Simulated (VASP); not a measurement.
Set up this calculation in VASP 6.6.1, as the native input.

| Item | Value |
| --- | --- |
| Task | relaxation of cell and atoms |
| Functional | PBE |
| Potentials or basis | VASP PAW PBE potentials, release 64 (Dy_3, Br), 4f in core |
| Cutoff | 500 eV |
| k mesh | 10 × 10 × 10 |
| Occupations | gaussian, width 0.1 eV |
| Spin | no spin polarisation |
| Dipole correction | no |
| Further INCAR settings | ALGO = Normal; EDIFF = 1e-07; IBRION = 2; EDIFFG = -0.01; NSW = 100; ISIF = 3 |

The structure of Dy3Br lies in POSCAR:

```
Dy3Br
1.0
    0.0000000000      4.0099291000      4.0099291000
    4.0099291000      0.0000000000      4.0099291000
    4.0099291000      4.0099291000      0.0000000000
Dy Br
3 1
Direct
    0.7500000000      0.7500000000      0.7500000000
    0.5000000000      0.5000000000      0.5000000000
    0.2500000000      0.2500000000      0.2500000000
    0.0000000000      0.0000000000      0.0000000000
```

The cell was generated, and may not be a known phase.

These files were run (other wordings do the same):

INCAR

```
SYSTEM = Dy3Br
PREC = Accurate
ENCUT = 500
EDIFF = 1E-7
ISMEAR = 0
SIGMA = 0.1
LREAL = .FALSE.
LASPH = .TRUE.
NELM = 200
ALGO = Normal
ISIF = 3
LWAVE = .FALSE.
LCHARG = .FALSE.
GGA = PE
IBRION = 2
NSW = 100
EDIFFG = -0.01
GGA_COMPAT = .FALSE.
NELMIN = 4
LMAXMIX = 6
```

KPOINTS

```
regular mesh
0
G
  10 10 10
  0 0 0
```

Potentials or basis: VASP PAW PBE potentials, release 64 (Dy_3, Br), 4f in core.

Run with:

```console
$ cat potpaw_PBE.64/Dy_3/POTCAR potpaw_PBE.64/Br/POTCAR > POTCAR
$ mpirun -np 1 vasp_std > vasp.out
```

It gave:

The relaxed volume is 30.03 Å³/atom, the relaxed cell is a = 5.538 Å, b = 5.538 Å, c = 5.538 Å, α = 60.00°, β = 60.00°, γ = 60.00° and the space group after relaxing (to 0.1 Å) is Fm-3m (No. 225). The energy gained by relaxing is 15.0 meV/atom. The ionic steps are 3, the pressure after relaxing is 0.0 GPa and the band gap on the k mesh is zero (bands 17 and 18 overlap by 0.56 eV).

Caveat: spin-orbit coupling is left out, which moves the levels of the heavy elements; the 4f electrons are frozen in the core, so they carry no moment and show no levels; the run has no spin polarisation.

Run time: 3.1 min on 1 thread of Intel(R) Xeon(R) 6975P-C (Granite Rapids), with other jobs on the host, peak memory 0.33 GiB.
